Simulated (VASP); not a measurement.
Wanted: the native input for a VASP 6.6.1 run.

```yaml
Task: single point
Functional: PBE
Potentials_or_basis: VASP PAW PBE potentials, release 64 (Al)
Cutoff: 400 eV
k_mesh: 13 × 9 × 1
Occupations: fermi-dirac, width 0.08 eV
Spin: no spin polarisation
Dipole_correction: yes
Further_INCAR_settings: ALGO = Normal; EDIFF = 1e-06; NBANDS = 12; NELMDL = -8
```

The structure of Al lies in POSCAR:

```
Al
1.0
    2.8574853682      0.0000000000      0.0000000000
    0.0000000000      4.0410945620      0.0000000000
    0.0000000000      0.0000000000     18.8575000000
Al
3
Direct
    0.0000000000      0.0000000000      0.4242347775
    0.5000000000      0.5000000000      0.5000000000
    0.0000000000      0.0000000000      0.5757652225
```

The input as run:

INCAR

```
SYSTEM = Al
ALGO = Normal
DIPOL = 0.5 0.5 0.500
EDIFF = 1E-6
ENCUT = 400
GGA = PE
GGA_COMPAT = .False.
IDIPOL = 3
ISIF = 2
ISMEAR = -1
LASPH = .True.
LCHARG = .False.
LDIPOL = .True.
LREAL = .False.
LWAVE = .False.
NBANDS = 12
NELM = 120
NELMDL = -8
PREC = Accurate
SIGMA = 0.08
```

KPOINTS

```
k-points
0
Gamma
  13 9 1
  0 0 0
```

Potentials or basis: VASP PAW PBE potentials, release 64 (Al).

The run is started by

```sh
$ cat potpaw_PBE.64/Al/POTCAR > POTCAR
$ mpirun -np 1 vasp_std > vasp.out
```

It gave:

```
Largest force          : 0.032 eV/Å
Band gap on the k mesh : zero (an odd number of electrons rules out a gap without spin polarisation)
```

Run time: 83 s on 1 thread of Intel Xeon 8481C, with other jobs on the host, peak memory 0.26 GiB.
